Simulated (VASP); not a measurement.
Cd2HgTe3, 6 atoms in the cell. It takes space group P3m1 (No. 156, trigonal). The conventional cell has a = 4.689 Å, b = 4.689 Å, c = 11.463 Å, α = 90.00°, β = 90.00°, γ = 120.00°. Cd (site symmetry 3m) has 4 Te at 2.86 to 2.87 Å within 3.8 Å. Within 3.8 Å of Cd (site symmetry 3m) lie 4 Te at 2.87 Å. Hg (site symmetry 3m) has 4 Te at 2.87 to 2.88 Å within 3.8 Å. Te (site symmetry 3m) has 1 Cd at 2.86 Å and 3 Hg at 2.87 Å within 3.8 Å. Within 3.8 Å of Te (site symmetry 3m) lie 3 Cd at 2.87 Å and 1 Hg at 2.88 Å. Te (site symmetry 3m) has 4 Cd at 2.87 Å within 3.8 Å. 

```yaml
Program: VASP 6.6.1
Task: single point
Functional: PBE
Potentials_or_basis: VASP PAW PBE potentials, release 64 (Cd, Hg, Te)
Cutoff: 520 eV
k_mesh: 6 × 6 × 2
Occupations: gaussian, width 0.1 eV
Spin: no spin polarisation
Dipole_correction: no
Further_INCAR_settings: ALGO = Normal; EDIFF = 1e-06; NBANDS = 36
```

Potentials or basis: VASP PAW PBE potentials, release 64 (Cd, Hg, Te).

Run with:

```bash
$ cat potpaw_PBE.64/Cd/POTCAR potpaw_PBE.64/Hg/POTCAR potpaw_PBE.64/Te/POTCAR > POTCAR
$ mpirun -np 1 vasp_std > vasp.out
```

Hardware: 1 thread of Intel(R) Xeon(R) Platinum 8259CL CPU @ 2.50GHz (Skylake/Cascade Lake) (shared host).

Question: Estimate the wall time of this run.

Answer: It took 110 s on 1 thread of Intel(R) Xeon(R) Platinum 8259CL CPU @ 2.50GHz (Skylake/Cascade Lake), on a shared host, peak memory 0.39 GiB. Counts: scf iterations 15, k points 14.
